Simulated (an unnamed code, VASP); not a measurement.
**NiH3: VASP beside the unnamed code**

File INCAR:

```
ALGO     = Normal         # electronic algorithm
EDIFF    = 1E-6           # SCF threshold, eV
EDIFFG   = -0.04          # ionic threshold
ENCUT    = 600            # plane-wave cutoff, eV
GGA      = PE             # functional
IBRION   = 2              # ionic algorithm
ISIF     = 3              # what is computed and relaxed
ISMEAR   = 0              # smearing method
ISPIN    = 2              # spin polarisation
LASPH    = True           # aspherical terms in the spheres
LCHARG   = False          # write CHGCAR
LMAXMIX  = 4              # l up to which the mixer works
LORBIT   = 11             # projections on sites
LREAL    = False          # projectors in reciprocal space
LWAVE    = False          # write WAVECAR
MAGMOM   = 0.24 0 0 0     # initial moments
NELM     = 150            # most SCF steps
NSW      = 90             # ionic steps
PREC     = Accurate       # precision mode
SIGMA    = 0.1            # smearing width, eV
```

The input KPOINTS:

```
k-points
0
Gamma
  6 6 6
```

The input POSCAR:

```
NiH3
1.0
    2.9688842105      0.0000000000      0.0000000000
    0.0000000000      2.9688842105      0.0000000000
    0.0000000000      0.0000000000      2.9688842105
Ni H
1 3
Direct
    0.0000000000      0.0000000000      0.0000000000
    0.0000000000      0.5000000000      0.5000000000
    0.5000000000      0.0000000000      0.5000000000
    0.5000000000      0.5000000000      0.0000000000
```

Input for the unnamed code:

```yaml
crystal:
  lattice:
    - [2.9688842105, 0.0, 0.0]
    - [0.0, 2.9688842105, 0.0]
    - [0.0, 0.0, 2.9688842105]
  atoms:
    - { symbol: Ni, position: [0.0, 0.0, 0.0], spin: 0.24 }
    - { symbol: H, position: [0.0, 0.5, 0.5] }
    - { symbol: H, position: [0.5, 0.0, 0.5] }
    - { symbol: H, position: [0.5, 0.5, 0.0] }
basis:
  ecutwfc: 420
kpoints:
  mp_grid: { grid: [6, 6, 6] }
hamiltonian:
  xc: pbe
scf:
  occupations: { method: gaussian, width: 0.1 }
  lower_state_search: "off"
output:
  forces: true
  stress: true
  eigenvalues: true
  populations: true
magnetization:
  spin_polarized: true
relax:
  adjacent_minimum: "off"
  f_tol: 0.04
  max_steps: 70
  cell: { stress_tol: 0.4 }
```

Alike in both runs: task relaxation of cell and atoms; functional PBE; k mesh 6 × 6 × 6; occupations gaussian, width 0.1 eV; collinear spin.

|  | VASP | unnamed code |
| --- | --- | --- |
| version | VASP 6.6.1 | unnamed code |
| potentials or method | VASP PAW PBE potentials, release 64 (Ni, H), cutoff 600 eV | scalar-relativistic, plane waves, PAW |
| valence electrons in the cell | 13 | 21 |

The unnamed code gave:

* gap on the k mesh at the Fermi level, each at its own relaxed structure (eV): none
* net moment per atom (μB): 0.00
* relaxed volume (Å³/atom): 4.74
* relaxed cell length with the largest relative difference (Å): 2.667

Q: What did VASP give for the same quantities?

A: gap on the k mesh at the Fermi level, each at its own relaxed structure (eV): none; net moment per atom (μB): 0.00; relaxed volume (Å³/atom): 4.73; relaxed cell length with the largest relative difference (Å): 2.664.

A gap of «none» marks a metal or a gap that the smearing closes. VASP's potentials hold 13 valence electrons a cell and the unnamed code's 21, so a difference there can come from the potentials and not from the codes. The unnamed code's warnings: seeded moment not kept.

Noted on VASP's run: the volume moved by over 15 %.

How long it took:

|  | VASP | unnamed code |
| --- | --- | --- |
| wall time | not given | 9.5 s |
| run on | 1 core | 1 thread |
| processor | Intel Xeon Platinum 8259CL (Skylake/Cascade Lake) | Arm Neoverse V2 |
| launch command | `mpirun -np 1 vasp_std > vasp.out` | `dft run input.yaml --threads 1 --pin off --max-ram 2560MiB --backend cpu --events-out ev --progress --plain --runs-dir out` |

Each time is that of a single run on a shared host, so it is rough. The unnamed code's time covers its whole relaxation, of 5 steps. The unnamed code was a development build. These times show the scale of the cost.
